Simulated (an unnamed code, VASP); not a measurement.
## SiRu in VASP and in the unnamed code

```
Ru Si
1.0
    -4.15252    0.00000    4.15317
    -4.15252    0.00000   -4.15317
     0.00000   -5.87300    0.00000
Ru Si
8 8
Direct
  0.02538 0.97462 0.50000
  0.52538 0.47463 0.50000
  0.52538 0.97462 0.50000
  0.02538 0.47463 0.50000
  0.52538 0.97462 0.00000
  0.02538 0.47463 0.00000
  0.02538 0.97462 0.00000
  0.52538 0.47463 0.00000
  0.77538 0.22462 0.25000
  0.27537 0.72462 0.25000
  0.27537 0.72462 0.75000
  0.77538 0.22462 0.75000
  0.27537 0.22462 0.75000
  0.77538 0.72462 0.75000
  0.27537 0.22462 0.25000
  0.77538 0.72462 0.25000
```

Alike in both runs: functional PBE; k mesh 6 × 6 × 6; occupations gaussian, width 0.1 eV; no spin polarisation.

The unnamed code relaxed the structure, and its values are those at the end. VASP's run is a single point on that final structure, the one shown.

|  | VASP | unnamed code |
| --- | --- | --- |
| version | VASP 6.6.1 | unnamed code |
| potentials or method | VASP PAW PBE potentials, release 64 (Ru_pv, Si) | scalar-relativistic, plane waves, PAW |
| plane-wave cutoff (eV) | 500 | 420 |
| valence electrons in the cell | 144 | 160 |

|  | VASP | unnamed code | unnamed code less VASP |
| --- | --- | --- | --- |
| gap on the k mesh at the Fermi level (eV) | none | none | - |
| pressure (GPa) | 0.0 | 0.0 | 0.00 |

A gap of «none» marks a metal or a gap that the smearing closes. VASP's potentials hold 144 valence electrons a cell and the unnamed code's 160, so a difference there can come from the potentials and not from the codes.

How long it took:

- unnamed code: 196 s of wall time on 2 threads of an Intel Xeon at 2.7 GHz, started by `dft run input.yaml --threads 2 --pin off --max-ram 5120MiB --backend cpu --events-out ev --progress --plain --runs-dir out`.

Each run was timed once on a shared host, so it is rough. The unnamed code's time covers its whole relaxation, of 4 steps. The unnamed code was a development build. These times show the scale of the cost.
